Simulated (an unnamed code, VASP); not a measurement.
**B23N24 in VASP and in the unnamed code**

```
CELL_PARAMETERS angstrom
-3.83091 2.21178 -4.22685
3.83091 -2.21178 -4.22685
-3.83091 -6.63533 4.22685
ATOMIC_POSITIONS crystal
B 0.16936 0.83438 0.00033
B 0.83281 0.00205 0.83408
B 0.33571 0.49936 0.83438
B 0.00076 0.66653 0.66658
B 0.50147 0.16692 0.66853
B 0.16599 0.33258 0.49974
B 0.66657 0.83317 0.50089
B 0.33449 0.00028 0.33406
B 0.83325 0.49870 0.33210
B 0.50163 0.66533 0.16628
B 0.99904 0.16830 0.16657
B 0.58648 0.91646 0.00032
B 0.08232 0.41544 0.00032
B 0.74943 0.58146 0.83363
B 0.25066 0.08470 0.83264
B 0.91619 0.24955 0.66700
B 0.41671 0.74912 0.66699
B 0.08294 0.91566 0.49987
B 0.58339 0.41610 0.50079
B 0.24950 0.58287 0.33364
B 0.75002 0.08245 0.33366
B 0.41833 0.25238 0.16801
B 0.91607 0.74812 0.16700
N 0.87128 0.53758 0.00032
N 0.35731 0.02322 0.00033
N 0.01964 0.18745 0.83379
N 0.52052 0.68574 0.83305
N 0.18711 0.85235 0.66631
N 0.68722 0.35323 0.66718
N 0.35373 0.51976 0.50013
N 0.85392 0.01995 0.50051
N 0.52111 0.18636 0.33433
N 0.02035 0.68636 0.33346
N 0.68777 0.85301 0.16759
N 0.18615 0.35398 0.16685
N 0.78092 0.08213 0.00032
N 0.27354 0.60455 0.00032
N 0.93998 0.77075 0.83280
N 0.41621 0.26453 0.81793
N 0.10214 0.43677 0.66583
N 0.60366 0.93694 0.66734
N 0.26918 0.10275 0.49889
N 0.77061 0.60419 0.50176
N 0.43662 0.77125 0.33481
N 0.93663 0.26992 0.33330
N 0.59857 0.44695 0.18273
N 0.10747 0.93826 0.16784
```

Alike in both runs: task single point; functional PBE; k mesh 2 × 2 × 2; occupations gaussian, width 0.05 eV; collinear spin.

|  | VASP | unnamed code |
| --- | --- | --- |
| version | VASP 6.6.1 | unnamed code |
| potentials or method | VASP PAW PBE potentials, release 64 (B, N) | scalar-relativistic, plane waves, PAW |
| plane-wave cutoff (eV) | 520 | 420 |
| valence electrons in the cell | 189 | 189 |

```tsv
	VASP	unnamed code	unnamed code less VASP
gap on the k mesh at the Fermi level (eV)	0.43	0.42	-0.012
rms of the force components (eV/Å)	0.004	0.003	-0.0016
net moment per atom (μB)	0.06	0.06	0.000
size of the moment on the site where the two differ most (μB)	0.43	0.35	-0.079
```

Site moments also hang on the region over which each program counts them. Atom by atom the forces differ by 0.004 eV/Å (rms over components). With one functional, cell and mesh, what is left measures potentials, basis and numerics. The unnamed code's warnings: moment headroom below auto, stability check not made.

The k mesh is coarse, so the values compare programs but aren't converged.

How long it took:

|  | VASP | unnamed code |
| --- | --- | --- |
| wall time | not given | 21 s |
| run on | 4 cores (one MPI rank each) | 4 threads |
| processor | Intel Xeon Platinum 8259CL (Skylake/Cascade Lake) | Arm Neoverse N1 |
| launch command | `mpirun -np 4 vasp_std > vasp.out` | `dft run input.yaml --threads 4 --pin off --max-ram 10240MiB --backend cpu --events-out ev --progress --plain --runs-dir out` |

Each time is that of a single run on a shared host, so it is rough. A run may also have computed things that aren't shown. The unnamed code was a development build.
